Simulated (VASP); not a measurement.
# Cl in VASP: a series of runs

The runs below take Cl through single point, relaxation of the atoms, with PBE.

Everything below comes from runs of VASP 6.6.1. Logs are shortened: lines on timing, memory, paths and dates and some standing lists are left out, and cuts for length are marked.

### 1 The cell of the first run

The cell holds a disordered packing, 16 atoms: a = 8.434 Å, b = 8.434 Å, c = 8.434 Å, α = 90.00°, β = 90.00°, γ = 90.00°.

### 2 Single point, PBE

Contents of INCAR:

```
ALGO = Normal
EDIFF = 1E-6
ENCUT = 520
GGA = PE
ISIF = 2
ISMEAR = -1
LASPH = True
LCHARG = True
LELF = True
LREAL = Auto
LVHAR = True
LWAVE = False
NBANDS = 70
NELM = 100
PREC = Accurate
SIGMA = 0.02
```

Contents of KPOINTS:

```
k-points
0
Gamma
  1 1 1
```

Contents of POSCAR:

```
Cl
1.0
    8.4343270000      0.0000000000      0.0000000000
    0.0000000000      8.4343270000      0.0000000000
    0.0000000000      0.0000000000      8.4343270000
Cl
16
Direct
    0.5282579155      0.8128093682      0.7902705219
    0.5303920514      0.8186900982      0.5401260824
    0.0841798047      0.3713040768      0.0643679099
   -0.0436786480      0.1744063279      0.1271470741
    0.5128565682      1.0672220795      0.1716675201
    0.5060629022      0.8298705990      0.1703159007
    0.5405410532      0.4211005810      0.1530294000
    0.4855159161      0.4327671906      0.3877369232
   -0.0193613551      0.4892506539      0.4898079005
    0.0635972497      0.7157417539      0.4165714704
    1.0372137575      0.8460781755      0.8698026529
    1.1085650343      0.6304355997      0.8239898690
    0.4738255939      0.1656682270      0.7620406465
    0.5156072322      0.4094458277      0.7828840404
    0.8922110798      0.1564321611      0.7508482894
    0.9506745470      0.1427736914      0.5198636477
```

Potentials or basis: VASP PAW PBE potentials, release 64 (Cl).

Command:

```bash
> cat potpaw_PBE.64/Cl/POTCAR > POTCAR
> mpirun -np 1 vasp_gam > vasp.out
```

OUTCAR:

```text
EDIFF = 1E-6
   ENCUT = 520
   GGA = PE
   ISIF = 2
   ISMEAR = -1
   LASPH = True
   LREAL = Auto
   NELM = 100
   PREC = Accurate

 ion  position               nearest neighbor table
   1  0.528  0.813  0.790-   2 2.11
   2  0.530  0.819  0.540-   1 2.11
   3  0.084  0.371  0.064-   4 2.05
   4  0.956  0.174  0.127-   3 2.05
   5  0.513  0.067  0.172-   6 2.00
   6  0.506  0.830  0.170-   5 2.00
[... 8 lines left out ...]
  15  0.892  0.156  0.751-  16 2.01
  16  0.951  0.143  0.520-  15 2.01

  LATTYP: Found a simple cubic cell.
 ALAT       =     8.4343270000

  Lattice vectors:

 A1 = (   8.4343270000,   0.0000000000,   0.0000000000)
 A2 = (   0.0000000000,   8.4343270000,   0.0000000000)
 A3 = (   0.0000000000,   0.0000000000,   8.4343270000)

Analysis of symmetry for initial positions (statically):
=====================================================================
 Subroutine PRICEL returns:
 Original cell was already a primitive cell.

 Routine SETGRP: Setting up the symmetry group for a
 simple cubic supercell.

 Subroutine GETGRP returns: Found  1 space group operations
 (whereof  1 operations were pure point group operations)
 out of a pool of 48 trial point group operations.

The static configuration has the point symmetry C_1 .

Analysis of symmetry for dynamics (positions and initial velocities):
=====================================================================
 Subroutine PRICEL returns:
 Original cell was already a primitive cell.

 Routine SETGRP: Setting up the symmetry group for a
 simple cubic supercell.

 Subroutine GETGRP returns: Found  1 space group operations
 (whereof  1 operations were pure point group operations)
 out of a pool of 48 trial point group operations.

The dynamic configuration has the point symmetry C_1 .

 Subroutine INISYM returns: Found  1 space group operations
 (whereof  1 operations are pure point group operations),
 and found     1 'primitive' translations

----------------------------------------------------------------------------------------

                                     Primitive cell

  volume of cell :     600.0001

  direct lattice vectors                    reciprocal lattice vectors
     8.434327000  0.000000000  0.000000000     0.118563105  0.000000000  0.000000000
     0.000000000  8.434327000  0.000000000     0.000000000  0.118563105  0.000000000
     0.000000000  0.000000000  8.434327000     0.000000000  0.000000000  0.118563105

  length of vectors
     8.434327000  8.434327000  8.434327000     0.118563105  0.118563105  0.118563105

  position of ions in fractional coordinates (direct lattice)
     0.528257915  0.812809368  0.790270522
     0.530392051  0.818690098  0.540126082
     0.084179805  0.371304077  0.064367910
     0.956321352  0.174406328  0.127147074
     0.512856568  0.067222079  0.171667520
     0.506062902  0.829870599  0.170315901
[... 8 lines left out ...]
     0.892211080  0.156432161  0.750848289
     0.950674547  0.142773691  0.519863648

  ion indices of the primitive-cell ions
   primitive index   ion index
                 1           1
                 2           2
                 3           3
                 4           4
                 5           5
                 6           6
[... 8 lines left out ...]
                15          15
                16          16

----------------------------------------------------------------------------------------

 KPOINTS: k-points

Automatic generation of k-mesh.
 Grid dimensions read from file:
 generate k-points for:    1    1    1

 Generating k-lattice:

  Cartesian coordinates                     Fractional coordinates (reciprocal lattice)
     0.118563105  0.000000000  0.000000000     1.000000000  0.000000000  0.000000000
     0.000000000  0.118563105  0.000000000     0.000000000  1.000000000  0.000000000
     0.000000000  0.000000000  0.118563105     0.000000000  0.000000000  1.000000000

  Length of vectors
     0.118563105  0.118563105  0.118563105

  Shift w.r.t. Gamma in fractional coordinates (k-lattice)
     0.000000000  0.000000000  0.000000000

 Subroutine IBZKPT returns following result:
 ===========================================

 Found      1 irreducible k-points:

 Following reciprocal coordinates:
            Coordinates               Weight
  0.000000  0.000000  0.000000      1.000000
   k-points           NKPTS =      1   k-points in BZ     NKDIM =      1   number of bands    NBANDS=     70
   number of dos      NEDOS =    301   number of ions     NIONS =     16
   total plane-waves  NPLWV = 262144
   dimension x,y,z NGX =    64 NGY =   64 NGZ =   64
   dimension x,y,z NGXF=   128 NGYF=  128 NGZF=  128
   ions per type =              16
   NGX,Y,Z   is equivalent  to a cutoff of  12.61, 12.61, 12.61 a.u.
   NGXF,Y,Z  is equivalent  to a cutoff of  25.23, 25.23, 25.23 a.u.
 SYSTEM =  unknown system
   PREC   = accura    normal or accurate (medium, high low for compatibility)
   ISTART =      0    job   : 0-new  1-cont  2-samecut
   ICHARG =      2    charge: 1-file 2-atom 10-const
   ISPIN  =      1    spin polarized calculation?
   LNONCOLLINEAR =      F non collinear calculations
   LSORBIT =      F    spin-orbit coupling
   LASPH  =      T    aspherical Exc in radial PAW
   ENCUT  =  520.0 eV  38.22 Ry    6.18 a.u.  15.68 15.68 15.68*2*pi/ulx,y,z
   NELM   =    100;   NELMIN=  2; NELMDL= -5     # of ELM steps
   EDIFF  = 0.1E-05   stopping-criterion for ELM
   LREAL  =      T    real-space projection
   EDIFFG = 0.1E-04   stopping-criterion for IOM
   NSW    =      0    number of steps for IOM
   IBRION =     -1    ionic relax: 0-MD 1-quasi-New 2-CG
   NFREE  =      0    steps in history (QN), initial steepest desc. (CG)
   ISIF   =      2    stress and relaxation
   ISYM   =      2    0-nonsym 1-usesym 2-fastsym
   POTIM  = 0.5000    time-step for ionic-motion
   TEBEG  =    0.0;   TEEND  =   0.0 temperature during run
   PSTRESS=    0.0 pullay stress
   NELECT =     112.0000    total number of electrons
   NUPDOWN=      -1.0000    fix difference up-down
   EMIN   =  10.00;   EMAX   =-10.00  energy-range for DOS
   EFERMI =   0.00;   METHOD = LEGACY
   ISMEAR =    -1;   SIGMA  =   0.02  broadening in eV -4-tet -1-fermi 0-gaus
   EFERMI_NEDOS =   21; number of points for ismear=-14 and -15
   IALGO  =     38    algorithm
   IMIX   =      4    mixing-type and parameters
     AMIX     =   0.40;   BMIX     =  1.00
     AMIX_MAG =   1.60;   BMIX_MAG =  1.00
  volume/ion in A,a.u.               =      37.50       253.06
  Fermi-wavevector in a.u.,A,eV,Ry     =   0.935615  1.768056 11.910200  0.875375
  Thomas-Fermi vector in A             =   2.062540
   LORBIT       =      0    0 simple, 1 ext, 2 COOP (PROOUT), +10 PAW based schemes
   GGA     = PE    functional components
   LHFCALC =     F    Hartree Fock is set to
   AEXX    =    0.0000 exact exchange contribution
   IVDW    =     0    specifies the selected vdW correction
   LEPSILON=     F    determine dielectric tensor
   LRPA    =     F    only Hartree local field effects (RPA)
 non-spin polarized calculation
  energy-cutoff  :      520.00
  volume of cell :      600.00
 maximum number of plane-waves:      8068
 NGX is ok and might be reduce to    64

 number of electron     112.0000004 magnetization

 Free energy of the ion-electron system (eV)
  ---------------------------------------------------
  ext. energy  EPLUGINS =         0.00000000
  ---------------------------------------------------
  free energy    TOTEN  =       -29.82754764 eV

  energy without entropy =      -29.82754764  energy(sigma->0) =      -29.82754764

 E-fermi :  -1.4646     XC(G=0):  -6.5595

 val. band max:       -1.9743175780   @ k =   0.0000   0.0000   0.0000
 cond. band min:       0.2127608263   @ k =   0.0000   0.0000   0.0000
 fundamental gap:      2.1870784043
 Fermi energy:        -1.4645615191

 k-point     1 :       0.0000    0.0000    0.0000
  band No.  band energies     occupation
      1     -18.8948      2.00000
      2     -18.8293      2.00000
      3     -18.6494      2.00000
      4     -18.4626      2.00000
      5     -18.3837      2.00000
      6     -18.1149      2.00000
[... 60 lines left out ...]
     67       5.7866      0.00000
     68       5.9038      0.00000
 [bands above 68 left out]

------------------------ aborting loop because EDIFF is reached ----------------------------------------

  FORCE on cell =-STRESS in cart. coord.  units (eV):
  Direction    XX          YY          ZZ          XY          YZ          ZX
  --------------------------------------------------------------------------------------
  -------------------------------------------------------------------------------------
  Total        0.4216263     -3.8073677     -5.7578419     -1.7681169      1.2080384      0.3340272
  in kB        1.1258667    -10.1667958    -15.3751377     -4.7213942      3.2258193      0.8919513
  external PRESSURE =      -8.1386889 kB  Pullay stress =       0.0000000 kB

 VOLUME and BASIS-vectors are now :
 -----------------------------------------------------------------------------
  energy-cutoff  :      520.00
  volume of cell :      600.00
      direct lattice vectors                 reciprocal lattice vectors
     8.434327000  0.000000000  0.000000000     0.118563105  0.000000000  0.000000000
     0.000000000  8.434327000  0.000000000     0.000000000  0.118563105  0.000000000
     0.000000000  0.000000000  8.434327000     0.000000000  0.000000000  0.118563105

 POSITION                                       TOTAL-FORCE (eV/Angst)
 -----------------------------------------------------------------------------------
      4.45550      6.85550      6.66540        -0.178868     -0.027217     -0.637853
      4.47350      6.90510      4.55560        -0.028843     -0.081220      0.490481
      0.71000      3.13170      0.54290        -0.364030     -0.411575      0.145439
      8.06593      1.47100      1.07240         0.256720      0.289373     -0.075077
      4.32560      0.56697      1.44790         0.089146      0.662283     -0.059986
      4.26830      6.99940      1.43650         0.154966     -0.736846      0.021825
[... 8 lines left out ...]
      7.52520      1.31940      6.33290         0.109172      0.020850      0.229664
      8.01830      1.20420      4.38470        -0.008460      0.096655     -0.262327
 -----------------------------------------------------------------------------------
    total drift:                                0.001057      0.001093     -0.000118

  FREE ENERGIE OF THE ION-ELECTRON SYSTEM (eV)
  ---------------------------------------------------
  free  energy   TOTEN  =       -29.8275476424 eV

  energy  without entropy=      -29.8275476424  energy(sigma->0) =      -29.82754764
```

It took 2 min on 1 thread of Intel Xeon 8259CL, shared host; peak memory 0.51 GiB.

What came out:

| Quantity | Value |
| --- | --- |
| Free energy | -29.8275 eV |
| Pressure | -0.8 GPa |
| Largest force | 1.485 eV/Å |

Forces in eV/Å, atoms in the order of the input:
```
Cl  -0.179 -0.027 -0.638
Cl  -0.029 -0.081  0.490
Cl  -0.364 -0.412  0.145
Cl   0.257  0.289 -0.075
Cl   0.089  0.662 -0.060
Cl   0.155 -0.737  0.022
Cl  -0.301  0.053 -0.058
Cl   0.168 -0.084  0.224
Cl   0.520  1.110 -0.837
Cl  -0.629 -1.106  0.502
Cl  -0.232  0.752  0.182
Cl   0.437 -0.749  0.113
Cl   0.234  0.643  0.244
Cl  -0.228 -0.430 -0.221
Cl   0.109  0.021  0.230
Cl  -0.008  0.097 -0.262
```

Stress tensor (GPa, compression positive):
```
 0.11 -0.47  0.09
-0.47 -1.02  0.32
 0.09  0.32 -1.54
```

Levels at points of the mesh, in eV from the Fermi level:
| k point | band 53 | band 54 | band 55 | band 56 | band 57 | band 58 | band 59 | band 60 |
| --- | --- | --- | --- | --- | --- | --- | --- | --- |
| (0.00, 0.00, 0.00) | -0.79 | -0.68 | -0.59 | -0.51 | 1.68 | 1.70 | 1.79 | 1.83 |

Caveat: the k points lie up to 0.74 Å⁻¹ apart; the atoms stand as in a frame of molecular dynamics.

[end of part 1 of 2]
